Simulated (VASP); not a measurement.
# ZrO2 (Fm-3m) in VASP: further runs

The runs below take ZrO2 through single point, with r2SCAN.

All numbers are computed with VASP 6.6.1; they aren't measurements. Logs are shortened: lines on timing, memory, paths and dates and some standing lists are left out, and cuts for length are marked.

**1. The cell of the first run**

It takes space group Fm-3m (No. 225, cubic). The conventional cell has a = 4.988 Å, b = 4.988 Å, c = 4.988 Å, α = 90.00°, β = 90.00°, γ = 90.00°. Within 2.9 Å of Zr (site symmetry m-3m) lie 8 O at 2.16 Å. Within 2.9 Å of O (site symmetry -43m) lie 4 Zr at 2.16 Å and 6 O at 2.49 Å.

**2. Single point, r2SCAN, non-collinear spin, zero start, spin-orbit coupling (strain -2.0%)**

File POSCAR:

```
ZrO2
1.0
    0.0000000000      2.4938193140      2.4938193140
    2.4938193140      0.0000000000      2.4938193140
    2.4938193140      2.4938193140      0.0000000000
Zr O
1 2
Direct
    0.0000000000      0.0000000000      0.0000000000
    0.2500000000      0.2500000000      0.2500000000
    0.7500000000      0.7500000000      0.7500000000
```

File INCAR.step1:

```
  ALGO = Normal
  EDIFF = 1E-5
  ENCUT = 660
  GGA = PE
  GGA_COMPAT = False
  ISMEAR = 0
  LASPH = True
  LCHARG = False
  LMAXMIX = 4
  LREAL = False
  LSORBIT = True
  LWAVE = True
  MAGMOM = 0 0 0 0 0 0 0 0 0
  NBANDS = 37
  NELM = 200
  PREC = Accurate
  SIGMA = 0.01
```

File INCAR.step2:

```
  ALGO = Normal
  EDIFF = 1E-6
  ENCUT = 660
  GGA_COMPAT = False
  ISIF = 2
  ISMEAR = 0
  ISTART = 1
  LASPH = True
  LCHARG = True
  LMAXMIX = 4
  LMIXTAU = True
  LORBIT = 11
  LORBMOM = True
  LREAL = False
  LSORBIT = True
  LVHAR = True
  LWAVE = False
  MAGMOM = 0 0 0 0 0 0 0 0 0
  METAGGA = R2SCAN
  NBANDS = 37
  NELM = 200
  PREC = Accurate
  SIGMA = 0.01
```

File KPOINTS:

```
k-points
0
Gamma
  8 8 8
```

Potentials or basis: VASP PAW PBE potentials, release 64 (Zr_sv, O).

Started as:

```console
cat potpaw_PBE.64/Zr_sv/POTCAR potpaw_PBE.64/O/POTCAR > POTCAR
cp INCAR.step1 INCAR
mpirun -np 1 vasp_ncl > vasp.out
cp INCAR.step2 INCAR
mpirun -np 1 vasp_ncl > vasp.out
```

OUTCAR:

```text
EDIFF = 1E-6
   ENCUT = 660
   ISIF = 2
   ISMEAR = 0
   ISTART = 1
   LASPH = True
   LORBIT = 11
   LREAL = False
   LSORBIT = True
   METAGGA = R2SCAN
   NELM = 200
   PREC = Accurate

 ion  position               nearest neighbor table
   1  0.000  0.000  0.000-   2 2.16   3 2.16   3 2.16   3 2.16   3 2.16   2 2.16   2 2.16   2 2.16

   2  0.250  0.250  0.250-   1 2.16   1 2.16   1 2.16   1 2.16
   3  0.750  0.750  0.750-   1 2.16   1 2.16   1 2.16   1 2.16

  LATTYP: Found a face centered cubic cell.
 ALAT       =     4.9876386280

  Lattice vectors:

 A1 = (   0.0000000000,   2.4938193140,   2.4938193140)
 A2 = (   2.4938193140,   0.0000000000,   2.4938193140)
 A3 = (   2.4938193140,   2.4938193140,   0.0000000000)

Analysis of symmetry for initial positions (statically):
=====================================================================
 Subroutine PRICEL returns:
 Original cell was already a primitive cell.

 Routine SETGRP: Setting up the symmetry group for a
 face centered cubic supercell.

 Subroutine GETGRP returns: Found 48 space group operations
 (whereof 48 operations were pure point group operations)
 out of a pool of 48 trial point group operations.

The static configuration has the point symmetry O_h .

Analysis of symmetry for dynamics (positions and initial velocities):
=====================================================================
 Subroutine PRICEL returns:
 Original cell was already a primitive cell.

 Routine SETGRP: Setting up the symmetry group for a
 face centered cubic supercell.

 Subroutine GETGRP returns: Found 48 space group operations
 (whereof 48 operations were pure point group operations)
 out of a pool of 48 trial point group operations.

The dynamic configuration has the point symmetry O_h .

Analysis of structural, dynamic, and magnetic symmetry:
=====================================================================
 Subroutine PRICEL returns:
 Original cell was already a primitive cell.

 Routine SETGRP: Setting up the symmetry group for a
 face centered cubic supercell.

 Subroutine GETGRP returns: Found 48 space group operations
 (whereof 48 operations were pure point group operations)
 out of a pool of 48 trial point group operations.

The overall configuration has the point symmetry O_h .

 Subroutine INISYM returns: Found 48 space group operations
 (whereof 48 operations are pure point group operations),
 and found     1 'primitive' translations

----------------------------------------------------------------------------------------

                                     Primitive cell

  volume of cell :      31.0188

  direct lattice vectors                    reciprocal lattice vectors
     0.000000000  2.493819314  2.493819314    -0.200495680  0.200495680  0.200495680
     2.493819314  0.000000000  2.493819314     0.200495680 -0.200495680  0.200495680
     2.493819314  2.493819314  0.000000000     0.200495680  0.200495680 -0.200495680

  length of vectors
     3.526793096  3.526793096  3.526793096     0.347268705  0.347268705  0.347268705

  position of ions in fractional coordinates (direct lattice)
     0.000000000  0.000000000  0.000000000
     0.250000000  0.250000000  0.250000000
     0.750000000  0.750000000  0.750000000

  ion indices of the primitive-cell ions
   primitive index   ion index
                 1           1
                 2           2
                 3           3

----------------------------------------------------------------------------------------

 KPOINTS: k-points

Automatic generation of k-mesh.
 Grid dimensions read from file:
 generate k-points for:    8    8    8

 Generating k-lattice:

  Cartesian coordinates                     Fractional coordinates (reciprocal lattice)
[... 96 lines left out ...]
   NGX = 15   NGY = 15   NGZ = 15

 number of electron      24.0000002 magnetization      -0.0000000     -0.0000000     -0.0000000

 number of electron      24.0000002 magnetization      -0.0000000      0.0000000      0.0000000

 number of electron      24.0000002 magnetization       0.0000000     -0.0000000     -0.0000000

 Free energy of the ion-electron system (eV)
  ---------------------------------------------------
  ext. energy  EPLUGINS =         0.00000000
  ---------------------------------------------------
  free energy    TOTEN  =       -45.82071380 eV

  energy without entropy =      -45.82071380  energy(sigma->0) =      -45.82071380

 E-fermi :   7.6635     XC(G=0): -12.8906

 val. band max:        7.6137913917   @ k =   0.5000   0.5000   0.0000
 cond. band min:      11.6679677971   @ k =   0.0000   0.0000   0.0000
 fundamental gap:      4.0541764054
 Fermi energy:         7.6634566867

 k-point     1 :       0.0000    0.0000    0.0000
  band No.  band energies     occupation
      1     -41.6716      1.00000
      2     -41.6716      1.00000
      3     -19.9449      1.00000
      4     -19.9449      1.00000
      5     -18.1993      1.00000
      6     -18.1993      1.00000
[... 925 lines left out ...]
     35      19.2451      0.00000
     36      19.2451      0.00000

 [... further k-points ...]

 [bands above 36 left out]

------------------------ aborting loop because EDIFF is reached ----------------------------------------

  FORCE on cell =-STRESS in cart. coord.  units (eV):
  Direction    XX          YY          ZZ          XY          YZ          ZX
  --------------------------------------------------------------------------------------
  -------------------------------------------------------------------------------------
  Total        3.4476359      3.4476359      3.4476359      0.0000000     -0.0000000      0.0000000
  in kB      178.0766715    178.0766715    178.0766715      0.0000000     -0.0000000      0.0000000
  external PRESSURE =     178.0766715 kB  Pullay stress =       0.0000000 kB

 VOLUME and BASIS-vectors are now :
 -----------------------------------------------------------------------------
  energy-cutoff  :      660.00
  volume of cell :       31.02
      direct lattice vectors                 reciprocal lattice vectors
     0.000000000  2.493819314  2.493819314    -0.200495680  0.200495680  0.200495680
     2.493819314  0.000000000  2.493819314     0.200495680 -0.200495680  0.200495680
     2.493819314  2.493819314  0.000000000     0.200495680  0.200495680 -0.200495680

 POSITION                                       TOTAL-FORCE (eV/Angst)
 -----------------------------------------------------------------------------------
      0.00000      0.00000      0.00000         0.000000      0.000000      0.000000
      1.24691      1.24691      1.24691        -0.000000      0.000000      0.000000
      3.74073      3.74073      3.74073        -0.000000     -0.000000     -0.000000
 -----------------------------------------------------------------------------------
    total drift:                                0.000000      0.000000      0.000000

  FREE ENERGIE OF THE ION-ELECTRON SYSTEM (eV)
  ---------------------------------------------------
  free  energy   TOTEN  =       -45.8207137971 eV

  energy  without entropy=      -45.8207137971  energy(sigma->0) =      -45.82071380

 orbital moment (x)

 # of ion     p       d       tot
 ----------------------------------------
  1        -0.000   0.000   0.000
  2        -0.000   0.000  -0.000
  3        -0.000   0.000  -0.000
 ----------------------------------------
           -0.000   0.000  -0.000

 orbital moment (y)

 # of ion     p       d       tot
 ----------------------------------------
  1         0.000  -0.000  -0.000
  2         0.000   0.000   0.000
  3         0.000   0.000   0.000
 ----------------------------------------
            0.000  -0.000   0.000

 orbital moment (z)

 # of ion     p       d       tot
 ----------------------------------------
  1         0.000   0.000   0.000
  2         0.000   0.000   0.000
  3         0.000   0.000   0.000
 ----------------------------------------
            0.000   0.000   0.000

 Spin-Orbit-Coupling matrix elements

 Ion:    1  E_soc:     -0.1261618
 l=   1
     0.0000000    -0.0207456    -0.0207456
    -0.0207456     0.0000000    -0.0207456
    -0.0207456    -0.0207456     0.0000000
 l=   2
     0.0000000    -0.0000671     0.0000000    -0.0000671    -0.0002143
    -0.0000671     0.0000000    -0.0001607    -0.0000671    -0.0000536
     0.0000000    -0.0001607     0.0000000    -0.0001607     0.0000000
    -0.0000671    -0.0000671    -0.0001607     0.0000000    -0.0000536
    -0.0002143    -0.0000536     0.0000000    -0.0000536     0.0000000
 l=   3
     0.0000000     0.0000000     0.0000000     0.0000000     0.0000000     0.0000000     0.0000000
     0.0000000     0.0000000     0.0000000     0.0000000     0.0000000     0.0000000     0.0000000
     0.0000000     0.0000000     0.0000000     0.0000000     0.0000000     0.0000000     0.0000000
     0.0000000     0.0000000     0.0000000     0.0000000     0.0000000     0.0000000     0.0000000
[... 29 lines left out ...]
 l=   2
     0.0000000     0.0000000     0.0000000     0.0000000     0.0000000
     0.0000000     0.0000000     0.0000000     0.0000000     0.0000000
     0.0000000     0.0000000     0.0000000     0.0000000     0.0000000
     0.0000000     0.0000000     0.0000000     0.0000000     0.0000000
     0.0000000     0.0000000     0.0000000     0.0000000     0.0000000
 l=   3
     0.0000000     0.0000000     0.0000000     0.0000000     0.0000000     0.0000000     0.0000000
     0.0000000     0.0000000     0.0000000     0.0000000     0.0000000     0.0000000     0.0000000
     0.0000000     0.0000000     0.0000000     0.0000000     0.0000000     0.0000000     0.0000000
     0.0000000     0.0000000     0.0000000     0.0000000     0.0000000     0.0000000     0.0000000
     0.0000000     0.0000000     0.0000000     0.0000000     0.0000000     0.0000000     0.0000000
     0.0000000     0.0000000     0.0000000     0.0000000     0.0000000     0.0000000     0.0000000
     0.0000000     0.0000000     0.0000000     0.0000000     0.0000000     0.0000000     0.0000000

 total charge

# of ion       s       p       d       tot
------------------------------------------
    1        2.173   6.071   1.318   9.562
    2        1.570   3.611   0.000   5.181
    3        1.570   3.611   0.000   5.181
--------------------------------------------------
tot          5.313  13.293   1.318  19.923

 magnetization (x)

# of ion       s       p       d       tot
------------------------------------------
    1        0.000  -0.000  -0.000   0.000
    2        0.000   0.000   0.000   0.000
    3       -0.000  -0.000   0.000  -0.000
--------------------------------------------------
tot          0.000  -0.000  -0.000  -0.000

 magnetization (y)

# of ion       s       p       d       tot
------------------------------------------
    1       -0.000   0.000   0.000  -0.000
    2        0.000  -0.000   0.000  -0.000
    3        0.000  -0.000   0.000  -0.000
--------------------------------------------------
tot         -0.000  -0.000   0.000  -0.000

 magnetization (z)

# of ion       s       p       d       tot
------------------------------------------
    1        0.000  -0.000   0.000   0.000
    2        0.000  -0.000   0.000  -0.000
    3        0.000  -0.000   0.000  -0.000
--------------------------------------------------
tot          0.000  -0.000   0.000  -0.000
```

Run time: 20 min. Hardware: 1 thread of Oxide Virtual Turin-like, shared host; peak memory 0.32 GiB.

Results:

```yaml
Free_energy: -45.8207 eV
Pressure: 17.8 GPa
Net_moment: 0.00 μB per cell
Valence_electrons_inside_the_program's_atomic_spheres: Zr 9.56; O 5.18
```

Moments on the atoms (μB; x, y, z):
```
Zr  0.00 0.00 0.00
O   0.00 0.00 0.00
O   0.00 0.00 0.00
```

Caveat: the cell differs from its parent crystal (strain -2.0%); the cell stands under pressure; the PAW data sets were made with another functional, which shifts forces and pressure a little.

(Part 1 of 2 ends here.)
